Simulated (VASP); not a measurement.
A run of VASP 6.6.1:

File INCAR:

```
SYSTEM = Ti3Al
PREC = Accurate
ENCUT = 520
EDIFF = 1E-6
ISMEAR = 0
SIGMA = 0.1
LREAL = .FALSE.
LASPH = .TRUE.
NELM = 60
ALGO = Fast
ISIF = 2
LWAVE = .FALSE.
LCHARG = .TRUE.
GGA = PS
LELF = .TRUE.
LVHAR = .TRUE.
NBANDS = 49
```

KPOINTS

```
regular mesh
0
G
  9 9 8
  0 0 0
```

Contents of POSCAR:

```
Ti3Al
1.0
    5.6871295772      0.0000000000      0.0000000000
   -2.8435647886      4.9251986885      0.0000000000
    0.0000000000      0.0000000000      4.6071798847
Ti Al
6 2
Direct
    0.8303365645      0.6606731289      0.2500000000
    0.1696634355      0.8303365645      0.7500000000
    0.3393268711      0.1696634355      0.2500000000
    0.1696634355      0.3393268711      0.7500000000
    0.8303365645      0.1696634355      0.2500000000
    0.6606731289      0.8303365645      0.7500000000
    0.3333333333      0.6666666667      0.2500000000
    0.6666666667      0.3333333333      0.7500000000
```

Potentials or basis: VASP PAW PBE potentials, release 64 (Ti_sv, Al).

Run with:

```bash
$ cat potpaw_PBE.64/Ti_sv/POTCAR potpaw_PBE.64/Al/POTCAR > POTCAR
$ mpirun -np 1 vasp_std > vasp.out
```

Hardware: 1 thread of AMD EPYC 9R45 (Zen 5) (shared host).

Q: Estimate the wall time of this run.

A: It took 9.2 min on 1 thread of AMD EPYC 9R45 (Zen 5) (shared host), peak memory 0.39 GiB. Counts: scf iterations 39, k points 60.
